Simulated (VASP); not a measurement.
Write the native input for VASP 6.6.1 that does the following.

| Quantity | Value |
| --- | --- |
| Task | relaxation of cell and atoms |
| Functional | PBEsol-based global hybrid with 25 % exact exchange |
| Potentials or basis | VASP PAW PBE potentials, release 64 (In_d, Pd) |
| Cutoff | 600 eV |
| k mesh | 4 × 4 × 4 |
| Occupations | fermi-dirac, width 0.05 eV |
| Spin | no spin polarisation |
| Dipole correction | no |
| Grid for exact exchange (PRECFOCK) | Normal |
| Share of exact exchange | 0.25 |
| Further INCAR settings | ALGO = Normal; EDIFF = 1e-06; IBRION = 2; EDIFFG = -0.01; NSW = 60; ISIF = 3 |

The system is InPd.

```
In Pd
1.0
     3.27188    0.00000    0.00000
     0.00000    3.27188    0.00000
     0.00000    0.00000    3.27188
In Pd
1 1
Direct
  0.00000 0.00000 0.00000
  0.50000 0.50000 0.50000
```

The input as run:

POSCAR

```
InPd
1.0
    3.2718847800      0.0000000000      0.0000000000
    0.0000000000      3.2718847800      0.0000000000
    0.0000000000      0.0000000000      3.2718847800
In Pd
1 1
Direct
    0.0000000000      0.0000000000      0.0000000000
    0.5000000000      0.5000000000      0.5000000000
```

INCAR.step1

```
PREC = Accurate ; ENCUT = 600
EDIFF = 1E-5 ; ISMEAR = -1
SIGMA = 0.05 ; LREAL = F
LASPH = T ; NELM = 100
ALGO = Normal ; LWAVE = T
LCHARG = F ; GGA = PE
NBANDS = 18
```

INCAR.step2

```
PREC = Accurate ; ENCUT = 600
EDIFF = 1E-6 ; ISMEAR = -1
SIGMA = 0.05 ; LREAL = F
LASPH = T ; NELM = 100
ALGO = Normal ; ISIF = 3
LWAVE = F ; LCHARG = F
GGA = PS ; LHFCALC = T
AEXX = 0.25 ; PRECFOCK = Normal
IBRION = 2 ; NSW = 60
EDIFFG = -0.01 ; ISTART = 1
```

KPOINTS

```
regular mesh
0
Gamma
  4 4 4
```

Potentials or basis: VASP PAW PBE potentials, release 64 (In_d, Pd).

Run with:

```console
$ cat potpaw_PBE.64/In_d/POTCAR potpaw_PBE.64/Pd/POTCAR > POTCAR
$ cp INCAR.step1 INCAR
$ mpirun -np 1 vasp_std > vasp.out
$ cp INCAR.step2 INCAR
$ mpirun -np 1 vasp_std > vasp.out
```

Results of the run:

| Property | Result |
| --- | --- |
| Relaxed volume | 16.86 Å³/atom |
| Relaxed cell | a = 3.231 Å, b = 3.231 Å, c = 3.231 Å, α = 90.00°, β = 90.00°, γ = 90.00° |
| Space group after relaxing (to 0.1 Å) | Pm-3m (No. 221) |
| Energy gained by relaxing | 11.5 meV/atom |
| Ionic steps | 3 |
| Pressure after relaxing | 0.0 GPa |
| Band gap on the k mesh | zero (an odd number of electrons rules out a gap without spin polarisation) |

Caveat: the k points lie up to 0.49 Å⁻¹ apart in the final cell, too coarse for converged energies and pressures of a metal; the PAW data sets were made with another functional, which shifts forces and pressure a little; spin-orbit coupling is left out, which moves the levels of the heavy elements.

Wall time 50 min on 1 thread of Oxide Virtual Turin-like Processor (shared host), peak memory 0.15 GiB.
